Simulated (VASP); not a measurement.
# Rb (Fm-3m) in VASP: notebook, part 2 of 4

VASP 6.6.1. The steps go on from the part before.

### Step 3. Electric field gradients, PBE (88.70 Å³/atom)

This run uses another cell than the first one, of 88.70 Å³/atom.

File INCAR:

```
SYSTEM = Rb
PREC     = Accurate       ! precision mode
ENCUT    = 520            ! plane-wave cutoff, eV
EDIFF    = 1E-8           ! SCF threshold, eV
ISMEAR   = -1             ! smearing method
SIGMA    = 0.03           ! smearing width, eV
LREAL    = .False.        ! projectors in reciprocal space
LASPH    = .True.         ! aspherical terms in the spheres
NELM     = 80             ! most SCF steps
ALGO     = Normal         ! electronic algorithm
ISIF     = 2              ! what is computed and relaxed
LWAVE    = .False.        ! write WAVECAR
LCHARG   = .False.        ! write CHGCAR
GGA      = PE             ! functional
LEFG     = .True.       
NBANDS   = 10             ! bands
```

File KPOINTS:

```
regular mesh
0
Gamma
  11 11 11
  0 0 0
```

File POSCAR:

```
Rb
1.0
    0.0000000000      3.5396544440      3.5396544440
    3.5396544440      0.0000000000      3.5396544440
    3.5396544440      3.5396544440      0.0000000000
Rb
1
Direct
    0.0000000000      0.0000000000      0.0000000000
```

Potentials or basis: VASP PAW PBE potentials, release 64 (Rb_sv).

Command:

```sh
cat potpaw_PBE.64/Rb_sv/POTCAR > POTCAR
mpirun -np 1 vasp_std > vasp.out
```

OUTCAR:

```text
SYSTEM = Rb
   PREC = Accurate
   ENCUT = 520
   EDIFF = 1E-8
   ISMEAR = -1
   LREAL = .False.
   LASPH = .True.
   NELM = 80
   ISIF = 2
   GGA = PE

 ion  position               nearest neighbor table
   1  0.000  0.000  0.000-

  LATTYP: Found a face centered cubic cell.
 ALAT       =     7.0793088880

  Lattice vectors:

 A1 = (   0.0000000000,   3.5396544440,   3.5396544440)
 A2 = (   3.5396544440,   0.0000000000,   3.5396544440)
 A3 = (   3.5396544440,   3.5396544440,   0.0000000000)

Analysis of symmetry for initial positions (statically):
=====================================================================
 Subroutine PRICEL returns:
 Original cell was already a primitive cell.

 Routine SETGRP: Setting up the symmetry group for a
 face centered cubic supercell.

 Subroutine GETGRP returns: Found 48 space group operations
 (whereof 48 operations were pure point group operations)
 out of a pool of 48 trial point group operations.

The static configuration has the point symmetry O_h .

Analysis of symmetry for dynamics (positions and initial velocities):
=====================================================================
 Subroutine PRICEL returns:
 Original cell was already a primitive cell.

 Routine SETGRP: Setting up the symmetry group for a
 face centered cubic supercell.

 Subroutine GETGRP returns: Found 48 space group operations
 (whereof 48 operations were pure point group operations)
 out of a pool of 48 trial point group operations.

The dynamic configuration has the point symmetry O_h .

 Subroutine INISYM returns: Found 48 space group operations
 (whereof 48 operations are pure point group operations),
 and found     1 'primitive' translations

----------------------------------------------------------------------------------------

                                     Primitive cell

  volume of cell :      88.6977

  direct lattice vectors                    reciprocal lattice vectors
     0.000000000  3.539654444  3.539654444    -0.141256727  0.141256727  0.141256727
     3.539654444  0.000000000  3.539654444     0.141256727 -0.141256727  0.141256727
     3.539654444  3.539654444  0.000000000     0.141256727  0.141256727 -0.141256727

  length of vectors
     5.005827321  5.005827321  5.005827321     0.244663827  0.244663827  0.244663827

  position of ions in fractional coordinates (direct lattice)
     0.000000000  0.000000000  0.000000000

  ion indices of the primitive-cell ions
   primitive index   ion index
                 1           1

----------------------------------------------------------------------------------------

 KPOINTS: regular mesh

Automatic generation of k-mesh.
 Grid dimensions read from file:
 generate k-points for:   11   11   11

 Generating k-lattice:

[... 69 lines left out ...]
   POTIM  = 0.5000    time-step for ionic-motion
   TEBEG  =    0.0;   TEEND  =   0.0 temperature during run
   PSTRESS=    0.0 pullay stress
   NELECT =       9.0000    total number of electrons
   NUPDOWN=      -1.0000    fix difference up-down
   EMIN   =  10.00;   EMAX   =-10.00  energy-range for DOS
   EFERMI =   0.00;   METHOD = LEGACY
   ISMEAR =    -1;   SIGMA  =   0.03  broadening in eV -4-tet -1-fermi 0-gaus
   EFERMI_NEDOS =   21; number of points for ismear=-14 and -15
   IALGO  =     38    algorithm
   IMIX   =      4    mixing-type and parameters
     AMIX     =   0.40;   BMIX     =  1.00
     AMIX_MAG =   1.60;   BMIX_MAG =  1.00
  volume/ion in A,a.u.               =      88.70       598.56
  Fermi-wavevector in a.u.,A,eV,Ry     =   0.763575  1.442947  7.932825  0.583046
  Thomas-Fermi vector in A             =   1.863286
   LORBIT       =      0    0 simple, 1 ext, 2 COOP (PROOUT), +10 PAW based schemes
   GGA     = PE    functional components
   LHFCALC =     F    Hartree Fock is set to
   AEXX    =    0.0000 exact exchange contribution
   IVDW    =     0    specifies the selected vdW correction
   LEPSILON=     F    determine dielectric tensor
   LRPA    =     F    only Hartree local field effects (RPA)
 non-spin polarized calculation
  energy-cutoff  :      520.00
  volume of cell :       88.70
 maximum number of plane-waves:      2421
 NGX is ok and might be reduce to    40
   NGX = 19   NGY = 19   NGZ = 19

 number of electron       9.0000000 magnetization

 Free energy of the ion-electron system (eV)
  ---------------------------------------------------
  ext. energy  EPLUGINS =         0.00000000
  ---------------------------------------------------
  free energy    TOTEN  =        -0.93677778 eV

  energy without entropy =       -0.93382561  energy(sigma->0) =       -0.93530169

 E-fermi :   0.0969     XC(G=0):  -5.5276

 val. band max:        0.0587820857   @ k =  -0.2727   0.2727   0.0000
 cond. band min:       0.1259484089   @ k =  -0.2727   0.2727   0.0909
 fundamental gap:      0.0671663232
 Fermi energy:         0.0968755781

 k-point     1 :       0.0000    0.0000    0.0000
  band No.  band energies     occupation
      1     -28.8148      2.00000
      2     -12.8557      2.00000
      3     -12.8557      2.00000
      4     -12.8557      2.00000
      5      -1.9368      2.00000
      6       3.6858      0.00000
      7       3.6858      0.00000
      8       3.6858      0.00000
      9       5.0449      0.00000
     10       5.0449      0.00000
[... 287 lines left out ...]
 k-point    24 :      -0.1818    0.1818    0.0000
  band No.  band energies     occupation
      1     -28.8120      2.00000
      2     -12.9127      2.00000
      3     -12.8796      2.00000
      4     -12.8629      2.00000
      5      -0.9829      2.00000
      6       2.3647      0.00000
      7       3.0067      0.00000
      8       4.0723      0.00000
      9       4.2838      0.00000
     10       5.4489      0.00000

 [... further k-points ...]

------------------------ aborting loop because EDIFF is reached ----------------------------------------

  FORCE on cell =-STRESS in cart. coord.  units (eV):
  Direction    XX          YY          ZZ          XY          YZ          ZX
  --------------------------------------------------------------------------------------
  -------------------------------------------------------------------------------------
  Total        0.0457839      0.0457839      0.0457839      0.0000000      0.0000000     -0.0000000
  in kB        0.8270097      0.8270097      0.8270097      0.0000000      0.0000000     -0.0000000
  external PRESSURE =       0.8270097 kB  Pullay stress =       0.0000000 kB

 VOLUME and BASIS-vectors are now :
 -----------------------------------------------------------------------------
  energy-cutoff  :      520.00
  volume of cell :       88.70
      direct lattice vectors                 reciprocal lattice vectors
     0.000000000  3.539654444  3.539654444    -0.141256727  0.141256727  0.141256727
     3.539654444  0.000000000  3.539654444     0.141256727 -0.141256727  0.141256727
     3.539654444  3.539654444  0.000000000     0.141256727  0.141256727 -0.141256727

 POSITION                                       TOTAL-FORCE (eV/Angst)
 -----------------------------------------------------------------------------------
      0.00000      0.00000      0.00000         0.000000     -0.000000      0.000000
 -----------------------------------------------------------------------------------
    total drift:                               -0.000000     -0.000000     -0.000000

  FREE ENERGIE OF THE ION-ELECTRON SYSTEM (eV)
  ---------------------------------------------------
  free  energy   TOTEN  =        -0.9367777762 eV

  energy  without entropy=       -0.9338256054  energy(sigma->0) =       -0.93530169

 Electric field gradients (V/A^2)
---------------------------------------------------------------------
 ion       V_xx      V_yy      V_zz      V_xy      V_xz      V_yz
---------------------------------------------------------------------
   1      -0.000     0.000    -0.000     0.000     0.000     0.000
---------------------------------------------------------------------

 Electric field gradients after diagonalization (V/A^2)
 (convention: |V_zz| > |V_xx| > |V_yy|)
----------------------------------------------------------------------
 ion       V_xx      V_yy      V_zz     asymmetry (V_yy - V_xx)/ V_zz
----------------------------------------------------------------------
   1      -0.000    -0.000     0.000       0.000
----------------------------------------------------------------------

           NMR quadrupolar parameters

 Cq : quadrupolar parameter    Cq=e*Q*V_zz/h
 eta: asymmetry parameters     (V_yy - V_xx)/ V_zz
 Q  : nuclear electric quadrupole moment in mb (millibarn)
----------------------------------------------------------------------
 ion       Cq(MHz)       eta       Q (mb)
----------------------------------------------------------------------
   1       0.000       0.000       1.000
----------------------------------------------------------------------
```

It took 39 s on 1 thread of Intel Xeon Platinum 8488C (Sapphire Rapids), shared host; peak memory 0.24 GiB.

Results:

```
Free energy                             : -0.9368 eV
Pressure                                : 0.1 GPa
Band gap on the k mesh                  : zero (an odd number of electrons rules out a gap without spin polarisation)
Largest electric field gradient by atom : under 0.05 V/Å² on every atom
```

Levels at points of the mesh, in eV from the Fermi level:
```tsv
k point	band 1	band 2	band 3	band 4	band 5	band 6	band 7	band 8	band 9	band 10
(0.00, 0.00, 0.00)	-28.91	-12.95	-12.95	-12.95	-2.03	3.59	3.59	3.59	4.95	4.95
```

(Continued in part 3 of 4.)

The gap in the log of VASP goes by the Fermi energy; the results here count the filled bands.